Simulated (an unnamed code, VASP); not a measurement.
One calculation of Ni, two programs

INCAR

```
SYSTEM = Ni
ALGO     = Normal         ! electronic algorithm
EDIFF    = 1E-6           ! SCF threshold, eV
EDIFFG   = -0.05          ! ionic threshold
ENCUT    = 600            ! plane-wave cutoff, eV
GGA      = PE             ! functional
IBRION   = 2              ! ionic algorithm
ISIF     = 3              ! what is computed and relaxed
ISMEAR   = 0              ! smearing method
ISPIN    = 2              ! spin polarisation
LASPH    = .TRUE.         ! aspherical terms in the spheres
LCHARG   = .FALSE.        ! write CHGCAR
LMAXMIX  = 4              ! l up to which the mixer works
LORBIT   = 11             ! projections on sites
LREAL    = .FALSE.        ! projectors in reciprocal space
LWAVE    = .FALSE.        ! write WAVECAR
MAGMOM   = 0.9 0.9        ! initial moments
NELM     = 150            ! most SCF steps
NSW      = 80             ! ionic steps
PREC     = Accurate       ! precision mode
SIGMA    = 0.1            ! smearing width, eV
```

The input KPOINTS:

```
k-points
0
G
  9 9 4
  0 0 0
```

POSCAR

```
Ni
1.0
    1.5372138451     -2.6623876168      0.0000000000
    1.5372138451      2.6623876168      0.0000000000
    0.0000000000      0.0000000000      5.0526965033
Ni
2
Direct
    0.8334435400      0.1665564600      0.2500000000
    0.1665564600      0.8334435400      0.7500000000
```

Input for the unnamed code:

```yaml
crystal:
  lattice:
    - [1.5372138451, -2.6623876168, 0.0]
    - [1.5372138451, 2.6623876168, 0.0]
    - [0.0, 0.0, 5.0526965033]
  atoms:
    - { symbol: Ni, position: [0.83344354, 0.16655646, 0.25], spin: 0.9 }
    - { symbol: Ni, position: [0.16655646, 0.83344354, 0.75], spin: 0.9 }
basis:
  ecutwfc: 420
kpoints:
  mp_grid: { grid: [9, 9, 4] }
hamiltonian:
  xc: pbe
scf:
  occupations: { method: gaussian, width: 0.1 }
output:
  forces: true
  stress: true
  eigenvalues: true
  populations: true
magnetization:
  spin_polarized: true
relax:
  adjacent_minimum: "off"
  f_tol: 0.05
  max_steps: 60
  cell: { stress_tol: 0.5 }
```

Alike in both runs: task relaxation of cell and atoms; functional PBE; k mesh 9 × 9 × 4; occupations gaussian, width 0.1 eV; collinear spin.

|  | VASP | unnamed code |
| --- | --- | --- |
| version | VASP 6.6.1 | unnamed code |
| potentials or method | VASP PAW PBE potentials, release 64 (Ni), cutoff 600 eV | scalar-relativistic, plane waves, PAW |
| valence electrons in the cell | 20 | 36 |

```csv
,VASP,unnamed code,unnamed code less VASP
"gap on the k mesh at the Fermi level, each at its own relaxed structure (eV)",none,none,-
net moment per atom (μB),0.61,0.62,+0.010
size of the moment on the site where the two differ most (μB),0.62,0.66,+0.036
relaxed volume (Å³/atom),10.92,10.91,-0.012
relaxed length of the cell vector where the two differ most in proportion (Å),4.091,4.104,+0.0127
```

Site moments also hang on the region over which each program counts them. A gap of «none» marks a metal or a gap that the smearing closes. VASP's potentials hold 20 valence electrons a cell and the unnamed code's 36, so a difference there can come from the potentials and not from the codes.

Noted on VASP's run: the volume moved by over 15 %.
